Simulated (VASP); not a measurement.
# HfS4 (P4cc) in VASP: single point with PBE+U

Aim: the single point of HfS4 with PBE+U.

Everything below comes from runs of VASP 6.6.1. Logs are shortened: lines on timing, memory, paths and dates and some standing lists are left out, and cuts for length are marked.

## 1. The cell of the first run

It takes space group P4cc (No. 103, tetragonal). The conventional cell has a = 5.784 Å, b = 5.784 Å, c = 6.045 Å, α = 90.00°, β = 90.00°, γ = 90.00°. Within 3.3 Å of Hf (site symmetry 4) lie 8 S at 2.48 to 2.66 Å and 2 Hf at 3.02 Å. S (site symmetry 1) has 2 Hf at 2.48 to 2.66 Å and 11 S at 2.59 to 3.62 Å within 3.7 Å.

## 2. Single point, PBE+U

INCAR

```
PREC = Accurate ; ENCUT = 500
EDIFF = 1E-6 ; ISMEAR = 0
SIGMA = 0.15 ; LREAL = F
LASPH = T ; NELM = 200
ALGO = Normal ; ISIF = 2
LWAVE = F ; LCHARG = F
LMAXMIX = 4 ; LDAU = T
LDAUTYPE = 2 ; LDAUL = 2 -1
LDAUU = 3 0 ; LDAUJ = 0 0
LDAUPRINT = 1 ; GGA = PE
NBANDS = 45 ; GGA_COMPAT = F
```

KPOINTS

```
regular mesh
0
Gamma
  3 3 3
```

POSCAR

```
HfS4
1.0
    5.7835760000      0.0000000000      0.0000000000
    0.0000000000      5.7835760000      0.0000000000
    0.0000000000      0.0000000000      6.0454970000
Hf S
2 8
Direct
    0.0000000000      0.0000000000      0.2245000000
    0.0000000000      0.0000000000      0.7245000000
    0.1440000000      0.3280000000      0.0000000000
    0.6720000000      0.1440000000      0.0000000000
    0.8560000000      0.6720000000      0.0000000000
    0.3280000000      0.8560000000      0.0000000000
    0.8560000000      0.3280000000      0.5000000000
    0.3280000000      0.1440000000      0.5000000000
    0.1440000000      0.6720000000      0.5000000000
    0.6720000000      0.8560000000      0.5000000000
```

Potentials or basis: VASP PAW PBE potentials, release 64 (Hf_pv, S).

Started as:

```console
$ cat potpaw_PBE.64/Hf_pv/POTCAR potpaw_PBE.64/S/POTCAR > POTCAR
$ mpirun -np 1 vasp_std > vasp.out
```

OUTCAR:

```text
PREC = Accurate
   ENCUT = 500
   EDIFF = 1E-6
   ISMEAR = 0
   LREAL = F
   LASPH = T
   NELM = 200
   ISIF = 2
   GGA = PE

 ion  position               nearest neighbor table
   1  0.000  0.000  0.224-   3 2.48   4 2.48   5 2.48   6 2.48   7 2.66   8 2.66   9 2.66  10 2.66
                             2 3.02   2 3.02
   2  0.000  0.000  0.724-   7 2.48   8 2.48   9 2.48  10 2.48   3 2.66   4 2.66   5 2.66   6 2.66
                             1 3.02   1 3.02
   3  0.144  0.328  0.000-   1 2.48   5 2.59   2 2.66
   4  0.672  0.144  0.000-   1 2.48   6 2.59   2 2.66
   5  0.856  0.672  0.000-   1 2.48   3 2.59   2 2.66
   6  0.328  0.856  0.000-   1 2.48   4 2.59   2 2.66
   7  0.856  0.328  0.500-   2 2.48   9 2.59   1 2.66
   8  0.328  0.144  0.500-   2 2.48  10 2.59   1 2.66
   9  0.144  0.672  0.500-   2 2.48   7 2.59   1 2.66
  10  0.672  0.856  0.500-   2 2.48   8 2.59   1 2.66

  LATTYP: Found a simple tetragonal cell.
 ALAT       =     5.7835760000
 C/A-ratio  =     1.0452870335

  Lattice vectors:

 A1 = (   5.7835760000,   0.0000000000,   0.0000000000)
 A2 = (   0.0000000000,   5.7835760000,   0.0000000000)
 A3 = (   0.0000000000,   0.0000000000,   6.0454970000)

Analysis of symmetry for initial positions (statically):
=====================================================================
 Subroutine PRICEL returns:
 Original cell was already a primitive cell.

 Routine SETGRP: Setting up the symmetry group for a
 simple tetragonal supercell.

 Subroutine GETGRP returns: Found  8 space group operations
 (whereof  4 operations were pure point group operations)
 out of a pool of 16 trial point group operations.

The static configuration has the point symmetry     .
 The point group associated with its full space group is C_4v.

Analysis of symmetry for dynamics (positions and initial velocities):
=====================================================================
 Subroutine PRICEL returns:
 Original cell was already a primitive cell.

 Routine SETGRP: Setting up the symmetry group for a
 simple tetragonal supercell.

 Subroutine GETGRP returns: Found  8 space group operations
 (whereof  4 operations were pure point group operations)
 out of a pool of 16 trial point group operations.

The dynamic configuration has the point symmetry C_4v.
 The point group associated with its full space group is C_4v.

 Subroutine INISYM returns: Found  8 space group operations
 (whereof  4 operations are pure point group operations),
 and found     1 'primitive' translations

----------------------------------------------------------------------------------------

                                     Primitive cell

  volume of cell :     202.2204

  direct lattice vectors                    reciprocal lattice vectors
     5.783576000  0.000000000  0.000000000     0.172903408  0.000000000  0.000000000
     0.000000000  5.783576000  0.000000000     0.000000000  0.172903408  0.000000000
     0.000000000  0.000000000  6.045497000     0.000000000  0.000000000  0.165412372

  length of vectors
     5.783576000  5.783576000  6.045497000     0.172903408  0.172903408  0.165412372

  position of ions in fractional coordinates (direct lattice)
     0.000000000  0.000000000  0.224500000
     0.000000000  0.000000000  0.724500000
     0.144000000  0.328000000  0.000000000
[... 114 lines left out ...]
   NGX = 21   NGY = 21   NGZ = 23

atom =   1  type =  1  l = 2

 onsite density matrix

spin component  1

  0.1527  0.0000 -0.0000 -0.0000 -0.0268
  0.0000  0.1935 -0.0000 -0.0000  0.0000
 -0.0000 -0.0000  0.1186  0.0000  0.0000
 -0.0000 -0.0000  0.0000  0.1935 -0.0000
 -0.0268  0.0000  0.0000 -0.0000  0.1568

spin component  2

  0.1527  0.0000 -0.0000 -0.0000 -0.0268
  0.0000  0.1935 -0.0000 -0.0000  0.0000
 -0.0000 -0.0000  0.1186  0.0000  0.0000
 -0.0000 -0.0000  0.0000  0.1935 -0.0000
 -0.0268  0.0000  0.0000 -0.0000  0.1568

 occupancies and eigenvectors

  o =  0.1186  v =  0.0000  0.0000  1.0000 -0.0000 -0.0000  0.0000  0.0000  0.0000  0.0000  0.0000      0.0000  0.0000  0.0000  0.0000  0.0000  0.0000  0.0000  0.0000  0.0000  0.0000
  o =  0.1186  v =  0.0000  0.0000  0.0000  0.0000  0.0000  0.0000  0.0000  1.0000 -0.0000 -0.0000      0.0000  0.0000  0.0000  0.0000  0.0000  0.0000  0.0000  0.0000  0.0000  0.0000
  o =  0.1279  v =  0.0000  0.0000  0.0000  0.0000  0.0000 -0.7339  0.0000 -0.0000 -0.0000 -0.6793      0.0000  0.0000  0.0000  0.0000  0.0000  0.0000  0.0000  0.0000  0.0000  0.0000
  o =  0.1279  v = -0.7339  0.0000 -0.0000 -0.0000 -0.6793  0.0000  0.0000  0.0000  0.0000  0.0000      0.0000  0.0000  0.0000  0.0000  0.0000  0.0000  0.0000  0.0000  0.0000  0.0000
  o =  0.1816  v =  0.0000  0.0000  0.0000  0.0000  0.0000 -0.6793  0.0000  0.0000  0.0000  0.7339      0.0000  0.0000  0.0000  0.0000  0.0000  0.0000  0.0000  0.0000  0.0000  0.0000
  o =  0.1816  v = -0.6793  0.0000  0.0000  0.0000  0.7339  0.0000  0.0000  0.0000  0.0000  0.0000      0.0000  0.0000  0.0000  0.0000  0.0000  0.0000  0.0000  0.0000  0.0000  0.0000
  o =  0.1935  v =  0.0000  0.0000 -0.0000 -1.0000  0.0000  0.0000  0.0000  0.0000  0.0000  0.0000      0.0000  0.0000  0.0000  0.0000  0.0000  0.0000  0.0000  0.0000  0.0000  0.0000
  o =  0.1935  v =  0.0000  0.0000  0.0000  0.0000  0.0000  0.0000  0.0000 -0.0000 -1.0000  0.0000      0.0000  0.0000  0.0000  0.0000  0.0000  0.0000  0.0000  0.0000  0.0000  0.0000
  o =  0.1935  v =  0.0000  1.0000 -0.0000  0.0000  0.0000  0.0000  0.0000  0.0000  0.0000  0.0000      0.0000  0.0000  0.0000  0.0000  0.0000  0.0000  0.0000  0.0000  0.0000  0.0000
  o =  0.1935  v =  0.0000  0.0000  0.0000  0.0000  0.0000  0.0000  1.0000 -0.0000  0.0000  0.0000      0.0000  0.0000  0.0000  0.0000  0.0000  0.0000  0.0000  0.0000  0.0000  0.0000

atom =   2  type =  1  l = 2

 onsite density matrix

spin component  1

  0.1527  0.0000  0.0000 -0.0000  0.0268
  0.0000  0.1935  0.0000  0.0000 -0.0000
  0.0000  0.0000  0.1186  0.0000 -0.0000
 -0.0000  0.0000  0.0000  0.1935  0.0000
  0.0268 -0.0000 -0.0000  0.0000  0.1568

spin component  2

  0.1527  0.0000  0.0000 -0.0000  0.0268
  0.0000  0.1935  0.0000  0.0000 -0.0000
  0.0000  0.0000  0.1186  0.0000 -0.0000
 -0.0000  0.0000  0.0000  0.1935  0.0000
  0.0268 -0.0000 -0.0000  0.0000  0.1568

 occupancies and eigenvectors

  o =  0.1186  v =  0.0000 -0.0000  1.0000  0.0000 -0.0000  0.0000  0.0000  0.0000  0.0000  0.0000      0.0000  0.0000  0.0000  0.0000  0.0000  0.0000  0.0000  0.0000  0.0000  0.0000
  o =  0.1186  v =  0.0000  0.0000  0.0000  0.0000  0.0000  0.0000 -0.0000  1.0000  0.0000 -0.0000      0.0000  0.0000  0.0000  0.0000  0.0000  0.0000  0.0000  0.0000  0.0000  0.0000
  o =  0.1279  v =  0.0000  0.0000  0.0000  0.0000  0.0000 -0.7339  0.0000  0.0000 -0.0000  0.6793      0.0000  0.0000  0.0000  0.0000  0.0000  0.0000  0.0000  0.0000  0.0000  0.0000
  o =  0.1279  v = -0.7339  0.0000  0.0000 -0.0000  0.6793  0.0000  0.0000  0.0000  0.0000  0.0000      0.0000  0.0000  0.0000  0.0000  0.0000  0.0000  0.0000  0.0000  0.0000  0.0000
  o =  0.1816  v =  0.0000  0.0000  0.0000  0.0000  0.0000 -0.6793  0.0000 -0.0000  0.0000 -0.7339      0.0000  0.0000  0.0000  0.0000  0.0000  0.0000  0.0000  0.0000  0.0000  0.0000
  o =  0.1816  v = -0.6793  0.0000 -0.0000  0.0000 -0.7339  0.0000  0.0000  0.0000  0.0000  0.0000      0.0000  0.0000  0.0000  0.0000  0.0000  0.0000  0.0000  0.0000  0.0000  0.0000
  o =  0.1935  v =  0.0000 -0.0000  0.0000 -1.0000 -0.0000  0.0000  0.0000  0.0000  0.0000  0.0000      0.0000  0.0000  0.0000  0.0000  0.0000  0.0000  0.0000  0.0000  0.0000  0.0000
  o =  0.1935  v =  0.0000  0.0000  0.0000  0.0000  0.0000  0.0000 -0.0000  0.0000 -1.0000 -0.0000      0.0000  0.0000  0.0000  0.0000  0.0000  0.0000  0.0000  0.0000  0.0000  0.0000
  o =  0.1935  v =  0.0000 -1.0000 -0.0000  0.0000  0.0000  0.0000  0.0000  0.0000  0.0000  0.0000      0.0000  0.0000  0.0000  0.0000  0.0000  0.0000  0.0000  0.0000  0.0000  0.0000
  o =  0.1935  v =  0.0000  0.0000  0.0000  0.0000  0.0000  0.0000 -1.0000 -0.0000  0.0000  0.0000      0.0000  0.0000  0.0000  0.0000  0.0000  0.0000  0.0000  0.0000  0.0000  0.0000

 number of electron      67.9999995 magnetization

 Free energy of the ion-electron system (eV)
  ---------------------------------------------------
  ext. energy  EPLUGINS =         0.00000000
  ---------------------------------------------------
  free energy    TOTEN  =       -53.76835903 eV

  energy without entropy =      -53.74967052  energy(sigma->0) =      -53.75901477

 E-fermi :   4.2513     XC(G=0):  -9.9251

 val. band max:        4.2295338837   @ k =   0.3333   0.3333   0.0000
 cond. band min:       4.2975698776   @ k =   0.0000   0.0000   0.3333
 fundamental gap:      0.0680359939
 Fermi energy:         4.2513089088

 k-point     1 :       0.0000    0.0000    0.0000
  band No.  band energies     occupation
      1     -26.9821      2.00000
      2     -26.4418      2.00000
      3     -26.4418      2.00000
      4     -26.3312      2.00000
      5     -26.3312      2.00000
      6     -26.2482      2.00000
[... 277 lines left out ...]
     44       9.4060      0.00000
     45       9.6179      0.00000

------------------------ aborting loop because EDIFF is reached ----------------------------------------

  FORCE on cell =-STRESS in cart. coord.  units (eV):
  Direction    XX          YY          ZZ          XY          YZ          ZX
  --------------------------------------------------------------------------------------
  -------------------------------------------------------------------------------------
  Total       -0.6763432     -0.6763432     25.2687850      0.0000000      0.0000000      0.0000000
  in kB       -5.3586183     -5.3586183    200.2027499      0.0000000      0.0000000      0.0000000
  external PRESSURE =      63.1618378 kB  Pullay stress =       0.0000000 kB

 VOLUME and BASIS-vectors are now :
 -----------------------------------------------------------------------------
  energy-cutoff  :      500.00
  volume of cell :      202.22
      direct lattice vectors                 reciprocal lattice vectors
     5.783576000  0.000000000  0.000000000     0.172903408  0.000000000  0.000000000
     0.000000000  5.783576000  0.000000000     0.000000000  0.172903408  0.000000000
     0.000000000  0.000000000  6.045497000     0.000000000  0.000000000  0.165412372

 POSITION                                       TOTAL-FORCE (eV/Angst)
 -----------------------------------------------------------------------------------
      0.00000      0.00000      1.35721         0.000000     -0.000000      1.659881
      0.00000      0.00000      4.37996         0.000000     -0.000000      1.659881
      0.83283      1.89701      0.00000        -0.739366      1.683269     -0.414970
      3.88656      0.83283      0.00000        -1.683269     -0.739366     -0.414970
      4.95074      3.88656      0.00000         0.739366     -1.683269     -0.414970
      1.89701      4.95074      0.00000         1.683269      0.739366     -0.414970
      4.95074      1.89701      3.02275         0.739366      1.683269     -0.414970
      1.89701      0.83283      3.02275         1.683269     -0.739366     -0.414970
      0.83283      3.88656      3.02275        -0.739366     -1.683269     -0.414970
      3.88656      4.95074      3.02275        -1.683269      0.739366     -0.414970
 -----------------------------------------------------------------------------------
    total drift:                               -0.000000     -0.000000     -0.000025

  FREE ENERGIE OF THE ION-ELECTRON SYSTEM (eV)
  ---------------------------------------------------
  free  energy   TOTEN  =       -53.7683590269 eV

  energy  without entropy=      -53.7496705201  energy(sigma->0) =      -53.75901477
```

Wall time 53 s (1 thread of Intel Xeon 8481C, shared host); peak memory 0.28 GiB.

What came out:

| Item | Value |
| --- | --- |
| Free energy | -53.7684 eV |
| Pressure | 6.3 GPa |
| Largest force | 1.885 eV/Å |
| Band gap on the k mesh | zero (bands 34 and 35 overlap by 0.30 eV) |

Forces in eV/Å, atoms in the order of the input:
```
Hf   0.000  0.000  1.660
Hf   0.000  0.000  1.660
S   -0.739  1.683 -0.415
S   -1.683 -0.739 -0.415
S    0.739 -1.683 -0.415
S    1.683  0.739 -0.415
S    0.739  1.683 -0.415
S    1.683 -0.739 -0.415
S   -0.739 -1.683 -0.415
S   -1.683  0.739 -0.415
```

Stress tensor (GPa, compression positive):
```
-0.54  0.00  0.00
 0.00 -0.54  0.00
 0.00  0.00 20.02
```

Eigenvalues of the final occupation matrices:
```
    site  spin  trace               eigenvalues
site 1 d     1   0.82  0.12 0.13 0.18 0.19 0.19
site 1 d     2   0.82  0.12 0.13 0.18 0.19 0.19
site 2 d     1   0.82  0.12 0.13 0.18 0.19 0.19
site 2 d     2   0.82  0.12 0.13 0.18 0.19 0.19
```

Caveat: the k points lie up to 0.36 Å⁻¹ apart; spin-orbit coupling is left out, which moves the levels of the heavy elements; U without spin polarisation on a metal has little footing; forces of over 1 eV/Å act on the atoms, so gaps and moduli don't describe the material at rest.

The gap in the log of VASP goes by the Fermi energy; the results here count the filled bands.